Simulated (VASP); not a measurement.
Runs of VASP 6.6.1 on TiSi. The typed cell holds 2 atoms: a = 2.768 Å, b = 2.796 Å, c = 3.779 Å, α = 90.12°, β = 90.23°, γ = 98.28°. 

```tsv
k mesh	gap on the mesh (eV)	pressure (GPa)	largest force (eV/Å)
2 × 2 × 2	none	-4.8	0.79
4 × 4 × 4	none	-2.9	0.52
6 × 6 × 4	none	-2.5	0.59
8 × 8 × 6	none	(a)	0.60
10 × 10 × 8	none	-2.5	0.61
```

Alike in all rows: task single point; level PBEsol; potentials or basis VASP PAW PBE potentials, release 64 (Ti_sv, Si); no spin polarisation; cell as given; cutoff (eV) 520; smearing gaussian 0.1 eV.

Question: Fill in the values left out.

Answer: (a) -2.3.

Caveats: some runs use coarse meshes; the PAW data sets were made with another functional, which shifts forces and pressure a little.

A gap of «none» marks levels without a gap at the run's occupations.

Time and hardware: 5 timed runs behind this (PBEsol single point; inputs of 2 atoms) took 4.5 s to 3.1 min of wall time each (median 36 s), on one MPI rank of Intel Xeon 8259CL. The hosts were shared with other jobs, which can slow a run.
